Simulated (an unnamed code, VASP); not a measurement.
# MoS2 in VASP and in the unnamed code

The input INCAR:

```
SYSTEM = MoS2
PREC = Accurate
ENCUT = 400
EDIFF = 1E-6
ISMEAR = 0
SIGMA = 0.04
LREAL = .FALSE.
LASPH = .TRUE.
NELM = 120
ALGO = Normal
ISIF = 2
LWAVE = .FALSE.
LCHARG = .TRUE.
LDIPOL = .TRUE.
IDIPOL = 3
DIPOL = 0.5 0.5 0.687
GGA = PS
IVDW = 12
LELF = .TRUE.
LVHAR = .TRUE.
LVACPOTAV = .TRUE.
NBANDS = 20
GGA_COMPAT = .FALSE.
NELMDL = -8
```

Contents of KPOINTS:

```
Automatic mesh
0
G
  12 12 1
  0 0 0
```

File POSCAR:

```
MoS2
1.0
    3.1167678402      0.0000000000      0.0000000000
   -1.5583839201      2.6992001273      0.0000000000
    0.0000000000      0.0000000000     27.6127664622
S Mo
2 1
Direct
    0.6666666667      0.3333333333      0.6296954267
    0.6666666667      0.3333333333      0.7436653862
    0.0000000000      1.0000000000      0.6870389607
```

Input for the unnamed code:

```yaml
crystal:
  lattice:
    - [3.1167678402, 0.0, 0.0]
    - [-1.5583839201, 2.6992001273, 0.0]
    - [0.0, 0.0, 27.6127664622]
  atoms:
    - { symbol: S, position: [0.6666666667, 0.3333333333, 0.6296954267] }
    - { symbol: Mo, position: [0.0, 1.0, 0.6870389607] }
    - { symbol: S, position: [0.6666666667, 0.3333333333, 0.7436653862] }
basis:
  ecutwfc: 420
kpoints:
  mp_grid: { grid: [12, 12, 1] }
hamiltonian:
  xc: pbesol
  dispersion: d3bj
scf:
  occupations: { method: gaussian, width: 0.04 }
  n_extra_bands: 7
  max_iter: 160
output:
  forces: true
  eigenvalues: true
efield:
  axis: 3
  dipole_correction: true
```

Alike in both runs: task single point; functional PBEsol; dispersion D3(BJ); k mesh 12 × 12 × 1; occupations gaussian, width 0.04 eV; no spin polarisation.

|  | VASP | unnamed code |
| --- | --- | --- |
| version | VASP 6.6.1 | unnamed code |
| potentials or method | VASP PAW PBE potentials, release 64 (S, Mo_sv) | scalar-relativistic, plane waves, PAW |
| plane-wave cutoff (eV) | 400 | 420 |
| valence electrons in the cell | 26 | 26 |

VASP gave:

```
gap on the k mesh at the Fermi level (eV) : 1.89
least direct gap on the mesh (eV)         : 1.92
rms of the force components (eV/Å)        : 0.153
```

Q: Which values does the unnamed code return?

A: gap on the k mesh at the Fermi level (eV): 1.88; least direct gap on the mesh (eV): 1.91; rms of the force components (eV/Å): 0.154.

VASP's potentials were made for PBE, not for PBEsol.

How long it took:

- unnamed code: 9.2 s of wall time on 2 threads of an Arm Neoverse N1, started by `dft run input.yaml --threads 2 --pin off --max-ram 5120MiB --backend cpu --events-out ev --progress --plain --runs-dir out`.

Each time is that of a single run on a host shared with other jobs, which can slow it. A run may also have computed things that aren't shown. The unnamed code was a development build.
